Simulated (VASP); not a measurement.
# Na2CdGa (P6_3/mmc) in VASP: single point with r2SCAN

Aim: the single point of Na2CdGa with r2SCAN.

Everything below comes from runs of VASP 6.6.1. Logs are shortened: lines on timing, memory, paths and dates and some standing lists are left out, and cuts for length are marked.

## 1. The cell of the first run

The structure is hexagonal, space group P6_3/mmc (No. 194). Conventional cell: a = 4.762 Å, b = 4.762 Å, c = 10.150 Å, α = 90.00°, β = 90.00°, γ = 120.00°. Within 4.4 Å of Na (site symmetry 3m) lie 4 Ga at 3.23 to 3.39 Å and 6 Cd at 3.23 to 4.36 Å and 4 Na at 3.23 to 3.38 Å. Within 3.6 Å of Cd (site symmetry -6m2) lie 3 Ga at 2.75 Å and 6 Na at 3.23 Å. Within 3.6 Å of Ga (site symmetry -6m2) lie 3 Cd at 2.75 Å and 8 Na at 3.23 to 3.39 Å.

## 2. Single point, r2SCAN

The input, POSCAR:

```
Na2CdGa
1.0
    4.7619047789      0.0000000000      0.0000000000
   -2.3809523894      4.1239305089      0.0000000000
    0.0000000000      0.0000000000     10.1503978769
Na Cd Ga
4 2 2
Direct
    0.3333333333      0.6666666667      0.4164122800
    0.6666666667      0.3333333333      0.9164122800
    0.3333333333      0.6666666667      0.0835877200
    0.6666666667      0.3333333333      0.5835877200
    0.0000000000      0.0000000000      0.2500000000
    0.0000000000      0.0000000000      0.7500000000
    0.3333333333      0.6666666667      0.7500000000
    0.6666666667      0.3333333333      0.2500000000
```

The input, INCAR.step1:

```
PREC = Accurate
ENCUT = 520
ISMEAR = -1
SIGMA = 0.1
LREAL = False
LASPH = True
NELM = 60
NBANDS = 49
GGA = PE
ALGO = Normal
EDIFF = 1E-4
LWAVE = True
LCHARG = False
```

The input, INCAR.step2:

```
PREC = Accurate
ENCUT = 520
EDIFF = 1E-7
ISMEAR = -1
SIGMA = 0.1
LREAL = False
LASPH = True
NELM = 60
ALGO = Normal
ISIF = 2
LWAVE = False
LCHARG = True
METAGGA = R2SCAN
LMIXTAU = True
LELF = True
LVHAR = True
NBANDS = 49
ISTART = 1
```

The input, KPOINTS:

```
regular mesh
0
Gamma
  8 8 4
```

Potentials or basis: VASP PAW PBE potentials, release 64 (Na_pv, Cd, Ga_d).

On the command line:

```console
$ cat potpaw_PBE.64/Na_pv/POTCAR potpaw_PBE.64/Cd/POTCAR potpaw_PBE.64/Ga_d/POTCAR > POTCAR
$ cp INCAR.step1 INCAR
$ mpirun -np 1 vasp_std > vasp.out
$ cp INCAR.step2 INCAR
$ mpirun -np 1 vasp_std > vasp.out
```

OUTCAR:

```text
PREC = Accurate
   ENCUT = 520
   EDIFF = 1E-7
   ISMEAR = -1
   LREAL = False
   LASPH = True
   NELM = 60
   ISIF = 2
   METAGGA = R2SCAN
   ISTART = 1

 ion  position               nearest neighbor table
   1  0.333  0.667  0.416-   5 3.23   5 3.23   5 3.23
   2  0.667  0.333  0.916-   6 3.23   6 3.23   6 3.23
   3  0.333  0.667  0.084-   5 3.23   5 3.23   5 3.23
   4  0.667  0.333  0.584-   6 3.23   6 3.23   6 3.23
   5  0.000  0.000  0.250-   8 2.75   8 2.75   8 2.75   1 3.23   3 3.23   1 3.23   3 3.23   1 3.23
                             3 3.23
   6  0.000  0.000  0.750-   7 2.75   7 2.75   7 2.75   2 3.23   4 3.23   4 3.23   2 3.23   4 3.23
                             2 3.23
   7  0.333  0.667  0.750-   6 2.75   6 2.75   6 2.75
   8  0.667  0.333  0.250-   5 2.75   5 2.75   5 2.75

  LATTYP: Found a hexagonal cell.
 ALAT       =     4.7619047789
 C/A-ratio  =     2.1315835465

  Lattice vectors:

 A1 = (   4.7619047789,   0.0000000000,   0.0000000000)
 A2 = (  -2.3809523894,   4.1239305089,   0.0000000000)
 A3 = (   0.0000000000,   0.0000000000,  10.1503978769)

Analysis of symmetry for initial positions (statically):
=====================================================================
 Subroutine PRICEL returns:
 Original cell was already a primitive cell.

 Routine SETGRP: Setting up the symmetry group for a
 hexagonal supercell.

 Subroutine GETGRP returns: Found 24 space group operations
 (whereof 12 operations were pure point group operations)
 out of a pool of 24 trial point group operations.

The static configuration has the point symmetry D_3d.
 The point group associated with its full space group is D_6h.

Analysis of symmetry for dynamics (positions and initial velocities):
=====================================================================
 Subroutine PRICEL returns:
 Original cell was already a primitive cell.

 Routine SETGRP: Setting up the symmetry group for a
 hexagonal supercell.

 Subroutine GETGRP returns: Found 24 space group operations
 (whereof 12 operations were pure point group operations)
 out of a pool of 24 trial point group operations.

The dynamic configuration has the point symmetry D_3d.
 The point group associated with its full space group is D_6h.

 Subroutine INISYM returns: Found 24 space group operations
 (whereof 12 operations are pure point group operations),
 and found     1 'primitive' translations

----------------------------------------------------------------------------------------

                                     Primitive cell

  volume of cell :     199.3311

  direct lattice vectors                    reciprocal lattice vectors
     4.761904779  0.000000000  0.000000000     0.209999999  0.121243556  0.000000000
    -2.380952389  4.123930509  0.000000000     0.000000000  0.242487112  0.000000000
     0.000000000  0.000000000 10.150397877     0.000000000  0.000000000  0.098518306

  length of vectors
     4.761904779  4.761904779 10.150397877     0.242487112  0.242487112  0.098518306

  position of ions in fractional coordinates (direct lattice)
     0.333333333  0.666666667  0.416412280
     0.666666667  0.333333333  0.916412280
     0.333333333  0.666666667  0.083587720
     0.666666667  0.333333333  0.583587720
     0.000000000  0.000000000  0.250000000
     0.000000000  0.000000000  0.750000000
     0.333333333  0.666666667  0.750000000
     0.666666667  0.333333333  0.250000000

  ion indices of the primitive-cell ions
   primitive index   ion index
                 1           1
                 2           2
                 3           3
                 4           4
                 5           5
                 6           6
                 7           7
                 8           8

----------------------------------------------------------------------------------------

 KPOINTS: regular mesh

Automatic generation of k-mesh.
 Grid dimensions read from file:
 generate k-points for:    8    8    4

 Generating k-lattice:

  Cartesian coordinates                     Fractional coordinates (reciprocal lattice)
     0.026250000  0.015155445  0.000000000     0.125000000 -0.000000000  0.000000000
     0.000000000  0.030310889  0.000000000     0.000000000  0.125000000  0.000000000
     0.000000000  0.000000000  0.024629576     0.000000000  0.000000000  0.250000000

  Length of vectors
     0.030310889  0.030310889  0.024629576

  Shift w.r.t. Gamma in fractional coordinates (k-lattice)
     0.000000000  0.000000000  0.000000000

 Subroutine IBZKPT returns following result:
 ===========================================

 Found     30 irreducible k-points:

 Following reciprocal coordinates:
            Coordinates               Weight
  0.000000  0.000000  0.000000      1.000000
  0.125000  0.000000  0.000000      6.000000
  0.250000  0.000000  0.000000      6.000000
  0.375000  0.000000  0.000000      6.000000
  0.500000  0.000000  0.000000      3.000000
  0.125000  0.125000  0.000000      6.000000
[... 16 lines left out ...]
  0.250000  0.000000  0.500000      6.000000
  0.375000  0.000000  0.500000      6.000000
 [... further k-points ...]
   k-points           NKPTS =     30   k-points in BZ     NKDIM =     30   number of bands    NBANDS=     49
   number of dos      NEDOS =    301   number of ions     NIONS =      8
   total plane-waves  NPLWV = 103680
   dimension x,y,z NGX =    36 NGY =   36 NGZ =   80
   dimension x,y,z NGXF=    72 NGYF=   72 NGZF=  160
   ions per type =               4   2   2
   NGX,Y,Z   is equivalent  to a cutoff of  12.57, 12.57, 13.10 a.u.
   NGXF,Y,Z  is equivalent  to a cutoff of  25.14, 25.14, 26.21 a.u.
 SYSTEM =  unknown system
   PREC   = accura    normal or accurate (medium, high low for compatibility)
   ISTART =      1    job   : 0-new  1-cont  2-samecut
   ICHARG =      0    charge: 1-file 2-atom 10-const
   ISPIN  =      1    spin polarized calculation?
   LNONCOLLINEAR =      F non collinear calculations
   LSORBIT =      F    spin-orbit coupling
   LASPH  =      T    aspherical Exc in radial PAW
   ENCUT  =  520.0 eV  38.22 Ry    6.18 a.u.   8.85  8.85 18.87*2*pi/ulx,y,z
   NELM   =     60;   NELMIN=  2; NELMDL=  0     # of ELM steps
   EDIFF  = 0.1E-06   stopping-criterion for ELM
   LREAL  =      F    real-space projection
   EDIFFG = 0.1E-05   stopping-criterion for IOM
   NSW    =      0    number of steps for IOM
   IBRION =     -1    ionic relax: 0-MD 1-quasi-New 2-CG
   NFREE  =      0    steps in history (QN), initial steepest desc. (CG)
   ISIF   =      2    stress and relaxation
   ISYM   =      2    0-nonsym 1-usesym 2-fastsym
   POTIM  = 0.5000    time-step for ionic-motion
   TEBEG  =    0.0;   TEEND  =   0.0 temperature during run
   PSTRESS=    0.0 pullay stress
   NELECT =      78.0000    total number of electrons
   NUPDOWN=      -1.0000    fix difference up-down
   EMIN   =  10.00;   EMAX   =-10.00  energy-range for DOS
   EFERMI =   0.00;   METHOD = LEGACY
   ISMEAR =    -1;   SIGMA  =   0.10  broadening in eV -4-tet -1-fermi 0-gaus
   EFERMI_NEDOS =   21; number of points for ismear=-14 and -15
   IALGO  =     38    algorithm
   IMIX   =      4    mixing-type and parameters
     AMIX     =   0.40;   BMIX     =  1.00
     AMIX_MAG =   1.60;   BMIX_MAG =  1.00
  volume/ion in A,a.u.               =      24.92       168.14
  Fermi-wavevector in a.u.,A,eV,Ry     =   1.197424  2.262803 19.508366  1.433824
  Thomas-Fermi vector in A             =   2.333339
   LORBIT       =      0    0 simple, 1 ext, 2 COOP (PROOUT), +10 PAW based schemes
   METAGGA = R2SCAN    functional components
   LHFCALC =     F    Hartree Fock is set to
   AEXX    =    0.0000 exact exchange contribution
   IVDW    =     0    specifies the selected vdW correction
   LEPSILON=     F    determine dielectric tensor
   LRPA    =     F    only Hartree local field effects (RPA)
 non-spin polarized calculation
  energy-cutoff  :      520.00
  volume of cell :      199.33
 maximum number of plane-waves:      5390
 NGX is ok and might be reduce to    36

 number of electron      78.0000071 magnetization

 Free energy of the ion-electron system (eV)
  ---------------------------------------------------
  ext. energy  EPLUGINS =         0.00000000
  ---------------------------------------------------
  free energy    TOTEN  =       -78.23327859 eV

  energy without entropy =      -78.09303615  energy(sigma->0) =      -78.16315737

 E-fermi :   1.6810     XC(G=0):  -9.2748

 val. band max:        1.6696750857   @ k =   0.3750   0.1250   0.2500
 cond. band min:       1.6961438157   @ k =   0.3750   0.0000   0.0000
 fundamental gap:      0.0264687300
 Fermi energy:         1.6809728316

 k-point     1 :       0.0000    0.0000    0.0000
  band No.  band energies     occupation
      1     -23.7987      2.00000
      2     -23.7958      2.00000
      3     -23.7955      2.00000
      4     -23.7927      2.00000
      5     -23.7924      2.00000
      6     -23.7797      2.00000
[... 41 lines left out ...]
     48       6.9930      0.00000
     49       8.1535      0.00000

 k-point     2 :       0.1250    0.0000    0.0000
  band No.  band energies     occupation
      1     -23.7994      2.00000
      2     -23.7979      2.00000
      3     -23.7964      2.00000
      4     -23.7934      2.00000
      5     -23.7932      2.00000
      6     -23.7774      2.00000
[... 41 lines left out ...]
     48       6.6459      0.00000
     49       6.8614      0.00000

 k-point     3 :       0.2500    0.0000    0.0000
  band No.  band energies     occupation
      1     -23.8026      2.00000
      2     -23.8006      2.00000
      3     -23.7981      2.00000
      4     -23.7951      2.00000
      5     -23.7949      2.00000
      6     -23.7814      2.00000
[... 1081 lines left out ...]
     48       7.5613      0.00000
     49       7.6593      0.00000

 k-point    24 :       0.3750    0.0000    0.5000
  band No.  band energies     occupation
      1     -23.8033      2.00000
      2     -23.8033      2.00000
      3     -23.7982      2.00000
      4     -23.7982      2.00000
      5     -23.7934      2.00000
      6     -23.7934      2.00000
[... 41 lines left out ...]
     48       7.3415      0.00000
     49       8.0871      0.00000

 [... further k-points ...]

------------------------ aborting loop because EDIFF is reached ----------------------------------------

  FORCE on cell =-STRESS in cart. coord.  units (eV):
  Direction    XX          YY          ZZ          XY          YZ          ZX
  --------------------------------------------------------------------------------------
  -------------------------------------------------------------------------------------
  Total        0.0074389      0.0074389     -0.1069098      0.0000000      0.0000000     -0.0000000
  in kB        0.0597923      0.0597923     -0.8593163      0.0000000      0.0000000     -0.0000000
  external PRESSURE =      -0.2465772 kB  Pullay stress =       0.0000000 kB

 VOLUME and BASIS-vectors are now :
 -----------------------------------------------------------------------------
  energy-cutoff  :      520.00
  volume of cell :      199.33
      direct lattice vectors                 reciprocal lattice vectors
     4.761904779  0.000000000  0.000000000     0.209999999  0.121243556  0.000000000
    -2.380952389  4.123930509  0.000000000     0.000000000  0.242487112  0.000000000
     0.000000000  0.000000000 10.150397877     0.000000000  0.000000000  0.098518306

 POSITION                                       TOTAL-FORCE (eV/Angst)
 -----------------------------------------------------------------------------------
     -0.00000      2.74929      4.22675         0.000000     -0.000000     -0.027225
      2.38095      1.37464      9.30195         0.000000      0.000000     -0.027225
     -0.00000      2.74929      0.84845         0.000000     -0.000000      0.027225
      2.38095      1.37464      5.92365         0.000000      0.000000      0.027225
      0.00000      0.00000      2.53760         0.000000      0.000000      0.000000
      0.00000      0.00000      7.61280         0.000000      0.000000      0.000000
     -0.00000      2.74929      7.61280        -0.000000      0.000000     -0.000000
      2.38095      1.37464      2.53760        -0.000000      0.000000      0.000000
 -----------------------------------------------------------------------------------
    total drift:                               -0.000000      0.000000     -0.000000

  FREE ENERGIE OF THE ION-ELECTRON SYSTEM (eV)
  ---------------------------------------------------
  free  energy   TOTEN  =       -78.2332785906 eV

  energy  without entropy=      -78.0930361534  energy(sigma->0) =      -78.16315737
```

Wall time 36 min (1 thread of Intel Xeon 8481C, shared host); peak memory 0.51 GiB.

What came out:

| Quantity | Value |
| --- | --- |
| Free energy | -78.2333 eV |
| Pressure | 0.0 GPa |
| Largest force | 0.027 eV/Å |
| Band gap on the k mesh | zero (bands 39 and 40 overlap by 1.96 eV) |

Forces on the atoms (eV/Å):
```
Na   0.000  0.000 -0.027
Na   0.000  0.000 -0.027
Na   0.000  0.000  0.027
Na   0.000  0.000  0.027
Cd   0.000  0.000  0.000
Cd   0.000  0.000  0.000
Ga   0.000  0.000  0.000
Ga   0.000  0.000  0.000
```

Stress tensor (GPa, compression positive):
```
 0.01  0.00  0.00
 0.00  0.01  0.00
 0.00  0.00 -0.09
```

Caveat: the PAW data sets were made with another functional, which shifts forces and pressure a little.

The gap in the log of VASP goes by the Fermi energy; the results here count the filled bands.